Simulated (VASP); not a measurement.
Write the native input for VASP 6.6.1 that does the following.

* Task: single point
* Functional: PBEsol
* Potentials or basis: VASP PAW PBE potentials, release 64 (W_sv)
* Cutoff: 400 eV
* k mesh: 3 × 3 × 3
* Occupations: fermi-dirac, width 0.05 eV
* Spin: no spin polarisation
* Dipole correction: no
* Further INCAR settings: ALGO = Normal; EDIFF = 1e-06; NBANDS = 66

The structure of W lies in POSCAR:

```
W
1.0
    5.5353360000     -0.7412520000      0.8600960000
    0.1681580000      4.8382810000     -0.9419690000
    0.2815220000      0.5649610000      4.6936540000
W
8
Direct
    0.3766612464      0.4737315414      0.9792367727
    0.9110313813      0.6015640148      0.8786112497
    0.3056893072      0.9242047680      0.7774367456
    0.6434474005      0.6430319585      0.4858748931
    0.0913298677      0.7560383678      0.3527312093
    0.7422093104      0.1658223477      0.6236625563
    0.2424938936      0.3284232016      0.4896627333
    0.9740977535      0.1681496493      0.1094405714
```

One way to write it, as run:

INCAR

```
PREC     = Accurate       # precision mode
ENCUT    = 400            # plane-wave cutoff, eV
EDIFF    = 1E-6           # SCF threshold, eV
ISMEAR   = -1             # smearing method
SIGMA    = 0.05           # smearing width, eV
LREAL    = F              # projectors in reciprocal space
LASPH    = T              # aspherical terms in the spheres
NELM     = 120            # most SCF steps
ALGO     = Normal         # electronic algorithm
ISIF     = 2              # what is computed and relaxed
LWAVE    = F              # write WAVECAR
LCHARG   = F              # write CHGCAR
GGA      = PS             # functional
NBANDS   = 66             # bands
GGA_COMPAT= F
```

KPOINTS

```
Automatic mesh
0
Gamma
  3 3 3
```

Potentials or basis: VASP PAW PBE potentials, release 64 (W_sv).

Command:

```console
$ cat potpaw_PBE.64/W_sv/POTCAR > POTCAR
$ mpirun -np 1 vasp_std > vasp.out
```

It gave:

```json
{
  "Pressure": "32.2 GPa",
  "Largest force": "4.100 eV/Å",
  "Band gap on the k mesh": "zero (bands 56 and 57 overlap by 0.29 eV)"
}
```

Caveat: the k points lie up to 0.45 Å⁻¹ apart; the PAW data sets were made with another functional, which shifts forces and pressure a little; spin-orbit coupling is left out, which moves the levels of the heavy elements.

Run time: 120 s on 1 thread of Intel Xeon 8481C, on a shared host, peak memory 0.21 GiB.
